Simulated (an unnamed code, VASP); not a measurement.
## Two plane-wave programs on Rb2LiNb2Te2O12

```
Rb Li Nb Te O
1.0
     6.47631   -3.75493    0.00000
     6.47631    3.75493    0.00000
    -4.31794    0.00000    6.15269
Rb Li Nb Te O
2 1 2 2 12
Direct
  0.35509 0.35509 0.58177
  0.57528 0.57528 0.22243
  0.73578 0.73578 0.73603
  0.50263 0.00891 0.02350
  0.00891 0.50263 0.02350
  0.01199 0.01199 0.51998
  0.00289 0.00289 0.00865
  0.93475 0.93475 0.69633
  0.31885 0.31885 0.07544
  0.93862 0.31154 0.07368
  0.33067 0.94203 0.69565
  0.31154 0.93862 0.07368
  0.94203 0.33067 0.69565
  0.07375 0.07375 0.32034
  0.69153 0.69153 0.94703
  0.05620 0.69348 0.93202
  0.68898 0.06809 0.32762
  0.69348 0.05620 0.93202
  0.06809 0.68898 0.32762
```

Alike in both runs: task electric field gradients; functional PBE; k mesh 5 × 5 × 5; occupations fermi-dirac, width 0.05 eV; no spin polarisation.

|  | VASP | unnamed code |
| --- | --- | --- |
| version | VASP 6.6.1 | unnamed code |
| potentials or method | VASP PAW PBE potentials, release 64 (Rb_sv, Li_sv, Nb_sv, Te, O) | plane-wave PAW, scalar-relativistic |
| plane-wave cutoff (eV) | 520 | 420 |
| valence electrons in the cell | 131 | 151 |

The unnamed code gave:

| Property | Result |
| --- | --- |
| rms of the force components (eV/Å) | 0.172 |
| size of Vzz on the site where it differs most (V/Å²) | 87.4 |

Q: What did VASP give for the same quantities?

A: rms of the force components (eV/Å): 0.173; size of Vzz on the site where it differs most (V/Å²): 74.2.

Atom by atom the forces differ by 0.011 eV/Å (rms over components). With one functional, cell and mesh, what is left measures potentials, basis and numerics. VASP's potentials hold 131 valence electrons a cell and the unnamed code's 151, so a difference there can come from the potentials and not from the codes.

Spin-orbit coupling is off throughout. Noted on VASP's run: the cutoff is under 1.25 times that of the potentials, so the pressure is a little rough.

Time and hardware:

- unnamed code: 147 s of wall time on 2 threads of an Intel Xeon at 2.5 GHz (Skylake/Cascade Lake), started by `dft run input.yaml --threads 2 --pin off --max-ram 5120MiB --backend cpu --events-out ev --progress --plain --runs-dir out`.

Each run was timed once on a shared host, so it is rough. A run may also have computed things that aren't shown. The unnamed code was a development build.
